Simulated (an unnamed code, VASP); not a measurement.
**Ta in VASP and in the unnamed code**

POSCAR

```
Ta
1.0
   -1.6400000000      1.6400000000      1.6400000000
    1.6400000000     -1.6400000000      1.6400000000
    1.6400000000      1.6400000000     -1.6400000000
Ta
1
Direct
    0.0000000000      0.0000000000      0.0000000000
```

Contents of INCAR.step1:

```
PREC     = Accurate       # precision mode
ENCUT    = 550            # plane-wave cutoff, eV
ISMEAR   = 0              # smearing method
SIGMA    = 0.1            # smearing width, eV
LREAL    = F              # projectors in reciprocal space
LASPH    = T              # aspherical terms in the spheres
NELM     = 120            # most SCF steps
GGA      = PE             # functional
ALGO     = Normal         # electronic algorithm
EDIFF    = 1E-5           # SCF threshold, eV
LWAVE    = T              # write WAVECAR
LCHARG   = F              # write CHGCAR
GGA_COMPAT= F            
IBRION   = 2              # ionic algorithm
ISIF     = 3              # what is computed and relaxed
EDIFFG   = -0.005         # ionic threshold
NELMIN   = 4            
NSW      = 100            # ionic steps
```

INCAR.step2

```
PREC     = Accurate       # precision mode
ENCUT    = 550            # plane-wave cutoff, eV
EDIFF    = 1E-7           # SCF threshold, eV
ISMEAR   = 0              # smearing method
SIGMA    = 0.1            # smearing width, eV
LREAL    = F              # projectors in reciprocal space
LASPH    = T              # aspherical terms in the spheres
NELM     = 120            # most SCF steps
ALGO     = Normal         # electronic algorithm
ISIF     = 3              # what is computed and relaxed
LWAVE    = F              # write WAVECAR
LCHARG   = F              # write CHGCAR
METAGGA  = R2SCAN         # meta-GGA
LMIXTAU  = T            
LUSE_VDW = T            
IVDW_NL  = 2            
BPARAM   = 11.95        
CPARAM   = 0.0093       
IBRION   = 2              # ionic algorithm
NSW      = 100            # ionic steps
EDIFFG   = -0.002         # ionic threshold
ISTART   = 1            
GGA_COMPAT= F            
NELMIN   = 4
```

KPOINTS

```
regular mesh
0
Gamma
  18 18 18
```

Input for the unnamed code:

```yaml
crystal:
  lattice:
    - [-1.64, 1.64, 1.64]
    - [1.64, -1.64, 1.64]
    - [1.64, 1.64, -1.64]
  atoms:
    - { symbol: Ta, position: [0.0, 0.0, 0.0] }
basis:
  ecutwfc: 500
kpoints:
  mp_grid: { grid: [18, 18, 18] }
hamiltonian:
  xc: r2scan
  dispersion: rvv10
  pseudopotentials: { kind: paw, paw: { folder: soft_1 } }
scf:
  occupations: { method: gaussian, width: 0.1 }
output:
  forces: true
  stress: true
  eigenvalues: true
relax:
  adjacent_minimum: "off"
  f_tol: 0.002
  max_steps: 80
  cell: { stress_tol: 0.02 }
```

Alike in both runs: task relaxation of cell and atoms; functional r2SCAN; dispersion rVV10; k mesh 18 × 18 × 18; occupations gaussian, width 0.1 eV; no spin polarisation.

|  | VASP | unnamed code |
| --- | --- | --- |
| version | VASP 6.6.1 | unnamed code |
| potentials or method | VASP PAW PBE potentials, release 64 (Ta_pv) | scalar-relativistic, plane waves, PAW |
| plane-wave cutoff (eV) | 550 | 500 |
| valence electrons in the cell | 11 | 13 |

VASP gave:

| Quantity | Value |
| --- | --- |
| gap on the k mesh at the Fermi level, each at its own relaxed structure (eV) | none |
| relaxed volume (Å³/atom) | 18.00 |
| relaxed length of the cell vector where the two differ most in proportion (Å) | 2.859 |

Q: What did the unnamed code give for the same quantities?

A: gap on the k mesh at the Fermi level, each at its own relaxed structure (eV): none; relaxed volume (Å³/atom): 17.88; relaxed length of the cell vector where the two differ most in proportion (Å): 2.853.

VASP's potentials were made for PBE, not for r2SCAN. A gap of «none» marks a metal or a gap that the smearing closes. VASP's potentials hold 11 valence electrons a cell and the unnamed code's 13, so a difference there can come from the potentials and not from the codes.

Spin-orbit coupling is off throughout.

Time and hardware:

|  | VASP | unnamed code |
| --- | --- | --- |
| wall time | not given | 5.5 s |
| run on | 1 core | 8 threads |
| processor | Intel Xeon 8259CL | AMD EPYC 7R43 (Zen 3) |
| launch command | `mpirun -np 1 vasp_std > vasp.out` | `dft run input.yaml --threads 8 --pin off --max-ram 24576MiB --backend cpu --events-out ev --progress --plain --runs-dir out` |

Each time is that of a single run on a shared host, so it is rough. The unnamed code's time covers its whole relaxation, of 5 steps. The unnamed code was a development build. These times show the scale of the cost.
